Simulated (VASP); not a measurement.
A run of VASP 6.6.1:

INCAR

```
  PREC = Accurate
  ENCUT = 500
  EDIFF = 1E-7
  ISMEAR = -1
  SIGMA = 0.15
  LREAL = False
  LASPH = True
  NELM = 120
  ALGO = Normal
  ISIF = 3
  LWAVE = False
  LCHARG = False
  IBRION = 2
  NSW = 80
  EDIFFG = -0.001
  GGA_COMPAT = False
  NELMIN = 4
```

Contents of KPOINTS:

```
regular mesh
0
Gamma
  14 14 14
```

File POSCAR:

```
YS
1.0
    0.0000000000      2.7086369055      2.7086369055
    2.7086369055      0.0000000000      2.7086369055
    2.7086369055      2.7086369055      0.0000000000
Y S
1 1
Direct
    0.5000000000      0.5000000000      0.5000000000
    0.0000000000      0.0000000000      0.0000000000
```

Potentials or basis: VASP PAW LDA potentials, release 64 (Y_sv, S).

Launch:

```sh
$ cat potpaw_LDA.64/Y_sv/POTCAR potpaw_LDA.64/S/POTCAR > POTCAR
$ mpirun -np 1 vasp_std > vasp.out
```

Hardware: 1 thread of Intel Xeon 8481C, with other jobs on the host.

Task: How long does it take, and how much memory?

Result: Run time: 80 s on 1 thread of Intel Xeon 8481C, with other jobs on the host, peak memory 0.2 GiB. Counts: scf iterations 29, k points 104, ion steps 3.
